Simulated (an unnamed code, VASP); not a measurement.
**TaN: VASP beside the unnamed code**

INCAR

```
PREC = Accurate ; ENCUT = 600
EDIFF = 1E-6 ; ISMEAR = 0
SIGMA = 0.15 ; LREAL = F
LASPH = T ; NELM = 120
ALGO = Normal ; ISIF = 2
LWAVE = F ; LCHARG = T
LELF = T ; LVHAR = T
NBANDS = 16 ; GGA_COMPAT = F
```

Contents of KPOINTS:

```
regular mesh
0
Gamma
  18 18 18
```

File POSCAR:

```
TaN
1.0
    0.0000000000      2.1738356505      2.1738356505
    2.1738356505      0.0000000000      2.1738356505
    2.1738356505      2.1738356505      0.0000000000
Ta N
1 1
Direct
    0.4956556505      0.5043443495      0.5043443495
    0.0561219980     -0.0561219980     -0.0561219980
```

Input for the unnamed code:

```yaml
crystal:
  lattice:
    - [0.0, 2.1738356505, 2.1738356505]
    - [2.1738356505, 0.0, 2.1738356505]
    - [2.1738356505, 2.1738356505, 0.0]
  atoms:
    - { symbol: Ta, position: [0.4956556505, 0.5043443495, 0.5043443495] }
    - { symbol: "N", position: [0.056121998, -0.056121998, -0.056121998] }
basis:
  ecutwfc: 520.0
kpoints:
  mp_grid: { grid: [18, 18, 18] }
hamiltonian:
  xc: lda
  pseudopotentials: { kind: paw, paw: { folder: soft_1 } }
scf:
  occupations: { method: gaussian, width: 0.15 }
output:
  forces: true
  stress: true
  eigenvalues: true
```

Change from the starting cell: mode 4 frozen in at -0.244 Å and mode 6 at +0.000 Å (largest displacements).

Alike in both runs: task single point; functional LDA; k mesh 18 × 18 × 18; occupations gaussian, width 0.15 eV; no spin polarisation.

|  | VASP | unnamed code |
| --- | --- | --- |
| version | VASP 6.6.1 | unnamed code |
| potentials or method | VASP PAW LDA potentials, release 64 (Ta_sv_GW, N), cutoff 600 eV | scalar-relativistic, plane waves, PAW |
| valence electrons in the cell | 18 | 18 |

The unnamed code gave:

| Quantity | Value |
| --- | --- |
| gap on the k mesh at the Fermi level (eV) | none |
| pressure (GPa) | 13.4 |
| traceless stress, the component that is largest in VASP (GPa) | 25.73 |
| rms of the force components (eV/Å) | 1.972 |

Task: What did VASP give for the same quantities?

Result: gap on the k mesh at the Fermi level (eV): none; pressure (GPa): 15.0; traceless stress, the component that is largest in VASP (GPa): 26.15; rms of the force components (eV/Å): 2.010.

LDA's correlation is that of Perdew and Zunger in VASP and of Perdew and Wang (1992) in the unnamed code. Atom by atom the forces differ by 0.038 eV/Å (rms over components). A gap of «none» marks a metal or a gap that the smearing closes.

Neither program's run includes spin-orbit coupling.

Time and hardware:

- unnamed code: 10 s of wall time on 1 thread of an AMD EPYC 7R43 (Zen 3), started by `dft run input.yaml --threads 1 --pin off --max-ram 2048MiB --backend cpu --events-out ev --progress --plain --runs-dir out`.

Each time is that of a single run on a shared host, so it is rough. A run may also have computed things that aren't shown. The unnamed code was a development build. These times show the scale of the cost.
